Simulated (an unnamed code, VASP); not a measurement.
## One calculation of KTaO3, two programs

```
CELL_PARAMETERS angstrom
4.13816 0.00000 0.00000
0.00000 4.13816 0.00000
0.00000 0.00000 3.99013
ATOMIC_POSITIONS crystal
K 0.50000 0.50000 0.50000
Ta 0.00000 0.00000 0.00000
O 0.50000 0.00000 0.00000
O 0.00000 0.50000 0.00000
O 0.00000 0.00000 0.50000
```

Change from the starting cell: biaxial_xy strain +3.7%.

Alike in both runs: task single point; functional HSE06; k mesh 4 × 4 × 4; no spin polarisation.

```csv
,VASP,unnamed code
version,VASP 6.6.1,unnamed code
potentials or method,"VASP PAW PBE potentials, release 64 (K_sv, Ta_pv, O)","plane waves, PAW"
plane-wave cutoff (eV),520,420
occupations,"gaussian, width 0.01 eV",fixed
valence electrons in the cell,38,40
```

The unnamed code gave:

* gap on the k mesh at the Fermi level (eV): 3.27
* pressure (GPa): -13.2
* traceless stress, the component that is largest in VASP (GPa): 7.13

Question: Which values does VASP return?

Answer: gap on the k mesh at the Fermi level (eV): 3.19; pressure (GPa): -13.0; traceless stress, the component that is largest in VASP (GPa): 7.19.

VASP's potentials hold 38 valence electrons a cell and the unnamed code's 40, so a difference there can come from the potentials and not from the codes. The unnamed code's warnings: stress exchange threshold loose, stress scf threshold loose.

Spin-orbit coupling is off throughout.

Time and hardware:

|  | VASP | unnamed code |
| --- | --- | --- |
| wall time | not given | 23 s |
| run on | 2 cores (one MPI rank each) | 4 threads |
| processor | Intel Xeon Platinum 8259CL (Skylake/Cascade Lake) | Arm Neoverse V1 |
| launch command | `mpirun -np 2 vasp_std > vasp.out` | `dft run input.yaml --threads 4 --pin off --max-ram 4608MiB --backend cpu --events-out ev --progress --plain --runs-dir out` |

Each time is that of a single run on a shared host, so it is rough. A time includes anything else that the run computed. The unnamed code was a development build. These times show the scale of the cost.
